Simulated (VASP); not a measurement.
# InSb (R3m) in VASP: notebook

InSb is run at these levels: PBEsol; tasks: single point.

All numbers are computed with VASP 6.6.1; they aren't measurements. Logs are shortened: lines on timing, memory, paths and dates and some standing lists are left out, and cuts for length are marked.

### Step 1. The cell of the first run

It takes space group R3m (No. 160, trigonal). Conventional cell: a = 4.656 Å, b = 4.656 Å, c = 11.223 Å, α = 90.00°, β = 90.00°, γ = 120.00°. In (site symmetry 3m) has 4 Sb at 2.83 to 2.84 Å within 3.7 Å. Sb (site symmetry 3m) has 4 In at 2.83 to 2.84 Å within 3.7 Å.

### Step 2. Single point, PBEsol

INCAR reads:

```
SYSTEM = InSb
ALGO = Normal
EDIFF = 1E-6
ENCUT = 500
GGA = PS
GGA_COMPAT = .FALSE.
ISIF = 2
ISMEAR = 0
LASPH = .TRUE.
LCHARG = .FALSE.
LREAL = .FALSE.
LWAVE = .FALSE.
NBANDS = 16
NELM = 120
PREC = Accurate
SIGMA = 0.01
```

KPOINTS reads:

```
k-points
0
G
  9 9 9
  0 0 0
```

POSCAR reads:

```
InSb
1.0
   -0.0352482529      3.2573367065      3.2573367065
    3.2573367065     -0.0352482529      3.2573367065
    3.2573367065      3.2573367065     -0.0352482529
In Sb
1 1
Direct
   -0.0009039423     -0.0009039423     -0.0009039423
    0.2509039423      0.2509039423      0.2509039423
```

Potentials or basis: VASP PAW PBE potentials, release 64 (In_d, Sb).

Started as:

```sh
$ cat potpaw_PBE.64/In_d/POTCAR potpaw_PBE.64/Sb/POTCAR > POTCAR
$ mpirun -np 1 vasp_std > vasp.out
```

OUTCAR:

```text
SYSTEM = InSb
   EDIFF = 1E-6
   ENCUT = 500
   GGA = PS
   ISIF = 2
   ISMEAR = 0
   LASPH = .TRUE.
   LREAL = .FALSE.
   NELM = 120
   PREC = Accurate

 ion  position               nearest neighbor table
   1  0.999  0.999  0.999-   2 2.83   2 2.84   2 2.84   2 2.84
   2  0.251  0.251  0.251-   1 2.83   1 2.84   1 2.84   1 2.84

  LATTYP: Found a trigonal (rhomboedric) cell.
 ALAT       =     4.6067046007
 COS(alpha) =     0.4891501727

  Lattice vectors:

 A1 = (  -0.0352482529,   3.2573367065,   3.2573367065)
 A2 = (   3.2573367065,  -0.0352482529,   3.2573367065)
 A3 = (   3.2573367065,   3.2573367065,  -0.0352482529)

Analysis of symmetry for initial positions (statically):
=====================================================================
 Subroutine PRICEL returns:
 Original cell was already a primitive cell.

 Routine SETGRP: Setting up the symmetry group for a
 trigonal (rhombohedral) supercell.

 Subroutine GETGRP returns: Found  6 space group operations
 (whereof  6 operations were pure point group operations)
 out of a pool of 12 trial point group operations.

The static configuration has the point symmetry C_3v.

Analysis of symmetry for dynamics (positions and initial velocities):
=====================================================================
 Subroutine PRICEL returns:
 Original cell was already a primitive cell.

 Routine SETGRP: Setting up the symmetry group for a
 trigonal (rhombohedral) supercell.

 Subroutine GETGRP returns: Found  6 space group operations
 (whereof  6 operations were pure point group operations)
 out of a pool of 12 trial point group operations.

The dynamic configuration has the point symmetry C_3v.

 Subroutine INISYM returns: Found  6 space group operations
 (whereof  6 operations are pure point group operations),
 and found     1 'primitive' translations

----------------------------------------------------------------------------------------

                                     Primitive cell

  volume of cell :      70.2442

  direct lattice vectors                    reciprocal lattice vectors
    -0.035248253  3.257336706  3.257336706    -0.151030267  0.152682473  0.152682473
     3.257336706 -0.035248253  3.257336706     0.152682473 -0.151030267  0.152682473
     3.257336706  3.257336706 -0.035248253     0.152682473  0.152682473 -0.151030267

  length of vectors
[... 80 lines left out ...]
   ENCUT  =  500.0 eV  36.75 Ry    6.06 a.u.   8.40  8.40  8.40*2*pi/ulx,y,z
   NELM   =    120;   NELMIN=  2; NELMDL= -5     # of ELM steps
   EDIFF  = 0.1E-05   stopping-criterion for ELM
   LREAL  =      F    real-space projection
   EDIFFG = 0.1E-04   stopping-criterion for IOM
   NSW    =      0    number of steps for IOM
   IBRION =     -1    ionic relax: 0-MD 1-quasi-New 2-CG
   NFREE  =      0    steps in history (QN), initial steepest desc. (CG)
   ISIF   =      2    stress and relaxation
   ISYM   =      2    0-nonsym 1-usesym 2-fastsym
   POTIM  = 0.5000    time-step for ionic-motion
   TEBEG  =    0.0;   TEEND  =   0.0 temperature during run
   PSTRESS=    0.0 pullay stress
   NELECT =      18.0000    total number of electrons
   NUPDOWN=      -1.0000    fix difference up-down
   EMIN   =  10.00;   EMAX   =-10.00  energy-range for DOS
   EFERMI =   0.00;   METHOD = LEGACY
   ISMEAR =     0;   SIGMA  =   0.01  broadening in eV -4-tet -1-fermi 0-gaus
   EFERMI_NEDOS =   21; number of points for ismear=-14 and -15
   IALGO  =     38    algorithm
   IMIX   =      4    mixing-type and parameters
     AMIX     =   0.40;   BMIX     =  1.00
     AMIX_MAG =   1.60;   BMIX_MAG =  1.00
  volume/ion in A,a.u.               =      35.12       237.02
  Fermi-wavevector in a.u.,A,eV,Ry     =   1.039830  1.964993 14.711240  1.081246
  Thomas-Fermi vector in A             =   2.174378
   LORBIT       =      0    0 simple, 1 ext, 2 COOP (PROOUT), +10 PAW based schemes
   GGA     = PS    functional components
   LHFCALC =     F    Hartree Fock is set to
   AEXX    =    0.0000 exact exchange contribution
   IVDW    =     0    specifies the selected vdW correction
   LEPSILON=     F    determine dielectric tensor
   LRPA    =     F    only Hartree local field effects (RPA)
 non-spin polarized calculation
 Gauss-broadening in eV      SIGMA  =   0.01
  energy-cutoff  :      500.00
  volume of cell :       70.24
 maximum number of plane-waves:      1807
 NGX is ok and might be reduce to    36
   NGX = 17   NGY = 17   NGZ = 17

 number of electron      18.0000000 magnetization

 Free energy of the ion-electron system (eV)
  ---------------------------------------------------
  ext. energy  EPLUGINS =         0.00000000
  ---------------------------------------------------
  free energy    TOTEN  =        -7.69488131 eV

  energy without entropy =       -7.69488131  energy(sigma->0) =       -7.69488131

 E-fermi :   4.6452     XC(G=0):  -8.7309

 val. band max:        4.5903472378   @ k =   0.0000   0.0000   0.0000
 cond. band min:       4.6968102292   @ k =   0.0000   0.0000   0.0000
 fundamental gap:      0.1064629914
 Fermi energy:         4.6451639709

 k-point     1 :       0.0000    0.0000    0.0000
  band No.  band energies     occupation
      1      -9.8498      2.00000
      2      -9.8488      2.00000
      3      -9.8488      2.00000
      4      -9.7715      2.00000
      5      -9.7715      2.00000
      6      -5.9208      2.00000
[... 433 lines left out ...]
      3      -9.8099      2.00000
      4      -9.7882      2.00000
      5      -9.7633      2.00000
      6      -4.1616      2.00000
[... 8 lines left out ...]
     15      14.6247      0.00000
     16      15.0204      0.00000

 [... further k-points ...]

------------------------ aborting loop because EDIFF is reached ----------------------------------------

  FORCE on cell =-STRESS in cart. coord.  units (eV):
  Direction    XX          YY          ZZ          XY          YZ          ZX
  --------------------------------------------------------------------------------------
  -------------------------------------------------------------------------------------
  Total       -0.2466314     -0.2466314     -0.2466314      0.1245681      0.1245681      0.1245681
  in kB       -5.6253373     -5.6253373     -5.6253373      2.8412343      2.8412343      2.8412343
  external PRESSURE =      -5.6253373 kB  Pullay stress =       0.0000000 kB

 VOLUME and BASIS-vectors are now :
 -----------------------------------------------------------------------------
  energy-cutoff  :      500.00
  volume of cell :       70.24
      direct lattice vectors                 reciprocal lattice vectors
    -0.035248253  3.257336706  3.257336706    -0.151030267  0.152682473  0.152682473
     3.257336706 -0.035248253  3.257336706     0.152682473 -0.151030267  0.152682473
     3.257336706  3.257336706 -0.035248253     0.152682473  0.152682473 -0.151030267

 POSITION                                       TOTAL-FORCE (eV/Angst)
 -----------------------------------------------------------------------------------
      6.47357      6.47357      6.47357        -0.002411     -0.002411     -0.002411
      1.62571      1.62571      1.62571         0.002411      0.002411      0.002411
 -----------------------------------------------------------------------------------
    total drift:                               -0.000077     -0.000077     -0.000077

  FREE ENERGIE OF THE ION-ELECTRON SYSTEM (eV)
  ---------------------------------------------------
  free  energy   TOTEN  =        -7.6948813141 eV

  energy  without entropy=       -7.6948813141  energy(sigma->0) =       -7.69488131
```

OSZICAR:

```text
N       E                     dE             d eps       ncg     rms          rms(c)
DAV:   1     0.110788752898E+03    0.11079E+03   -0.76786E+03  2720   0.107E+03
DAV:   2    -0.756464934474E+00   -0.11155E+03   -0.10801E+03  3040   0.274E+02
DAV:   3    -0.763376311888E+01   -0.68773E+01   -0.68534E+01  3464   0.711E+01
DAV:   4    -0.782442228668E+01   -0.19066E+00   -0.19063E+00  3496   0.137E+01
DAV:   5    -0.783356648276E+01   -0.91442E-02   -0.91441E-02  3984   0.239E+00    0.384E+00
DAV:   6    -0.771668317401E+01    0.11688E+00   -0.17343E-01  4016   0.669E+00    0.218E+00
DAV:   7    -0.769519367430E+01    0.21489E-01   -0.63557E-02  3688   0.256E+00    0.587E-01
DAV:   8    -0.769445954962E+01    0.73412E-03   -0.73115E-03  3528   0.967E-01    0.241E-01
DAV:   9    -0.769488108877E+01   -0.42154E-03   -0.82784E-04  3248   0.245E-01    0.796E-02
DAV:  10    -0.769486035919E+01    0.20730E-04   -0.43974E-05  3768   0.444E-02    0.349E-02
DAV:  11    -0.769488075058E+01   -0.20391E-04   -0.34260E-05  3144   0.460E-02    0.221E-02
DAV:  12    -0.769488131412E+01   -0.56354E-06   -0.10291E-06  2600   0.696E-03
   1 F= -.76948813E+01 E0= -.76948813E+01  d E =-.215448E-16
```

stdout:

```text
POSCAR found type information on POSCAR InSb
 POSCAR found :  2 types and       2 ions
 scaLAPACK will be used
 -----------------------------------------------------------------------------
|                                                                             |
|                                                                             |
|     You enforced a specific xc type in the INCAR file but a different       |
|     I HOPE YOU KNOW WHAT YOU ARE DOING!                                     |
|                                                                             |
 -----------------------------------------------------------------------------

 LDA part: xc-table for (Slater+PW92), standard interpolation
 POSCAR, INCAR and KPOINTS ok, starting setup
 FFT: planning ... GRIDC
 FFT: planning ... GRID_SOFT
 FFT: planning ... GRID
 WAVECAR not read
 entering main loop
```

It took 2 min on 1 thread of Intel Xeon (Emerald Rapids), shared host; peak memory 0.26 GiB.

What came out:

* Free energy: -7.6949 eV
* Pressure: -0.6 GPa
* Largest force: 0.004 eV/Å
* Band gap on the k mesh: 0.11 eV

Forces in eV/Å, atoms in the order of the input:
```
In  -0.002 -0.002 -0.002
Sb   0.002  0.002  0.002
```

Stress tensor (GPa, compression positive):
```
-0.56  0.28  0.28
 0.28 -0.56  0.28
 0.28  0.28 -0.56
```

Levels at points of the mesh, in eV from the valence-band top:
```tsv
k point	band 5	band 6	band 7	band 8	band 9	band 10	band 11	band 12	band 13	band 14
(0.00, 0.00, 0.00)	-14.36	-10.51	-0.42	0.00	0.00	0.11	2.93	2.93	3.06	5.57
```

Caveat: semilocal functionals underestimate gaps, and a narrow one can read as zero; the PAW data sets were made with another functional, which shifts forces and pressure a little; spin-orbit coupling is left out, which moves the levels of the heavy elements.

### Step 3. Single point, PBEsol

INCAR reads:

```
PREC     = Accurate       # precision mode
ENCUT    = 500            # plane-wave cutoff, eV
EDIFF    = 1E-6           # SCF threshold, eV
ISMEAR   = 0              # smearing method
SIGMA    = 0.01           # smearing width, eV
LREAL    = F              # projectors in reciprocal space
LASPH    = T              # aspherical terms in the spheres
NELM     = 120            # most SCF steps
ALGO     = Normal         # electronic algorithm
ISIF     = 2              # what is computed and relaxed
LWAVE    = F              # write WAVECAR
LCHARG   = F              # write CHGCAR
GGA      = PS             # functional
NBANDS   = 16             # bands
GGA_COMPAT= F
```

KPOINTS reads:

```
regular mesh
0
Gamma
  9 9 9
```

POSCAR is that of step 2.

Potentials or basis: VASP PAW PBE potentials, release 64 (In_d, Sb).

Started as:

```sh
$ cat potpaw_PBE.64/In_d/POTCAR potpaw_PBE.64/Sb/POTCAR > POTCAR
$ mpirun -np 1 vasp_std > vasp.out
```

Run time: 1.8 min. Hardware: 1 thread of Intel Xeon (Emerald Rapids), shared host; peak memory 0.26 GiB.

It converged, with:

```yaml
Free_energy: -7.6949 eV
Pressure: -0.6 GPa
Largest_force: 0.004 eV/Å
Band_gap_on_the_k_mesh: 0.11 eV
```

Forces on the atoms (eV/Å):
```
In  -0.002 -0.002 -0.002
Sb   0.002  0.002  0.002
```

Stress tensor (GPa, compression positive):
```
-0.56  0.28  0.28
 0.28 -0.56  0.28
 0.28  0.28 -0.56
```

Levels at points of the mesh, in eV from the valence-band top:
```csv
k point,band 6,band 7,band 8,band 9,band 10,band 11,band 12,band 13
"(0.00, 0.00, 0.00)",-10.51,-0.42,0.00,0.00,0.11,2.93,2.93,3.06
```

Caveat: semilocal functionals underestimate gaps, and a narrow one can read as zero; the PAW data sets were made with another functional, which shifts forces and pressure a little; spin-orbit coupling is left out, which moves the levels of the heavy elements. A k mesh can miss the band edges.
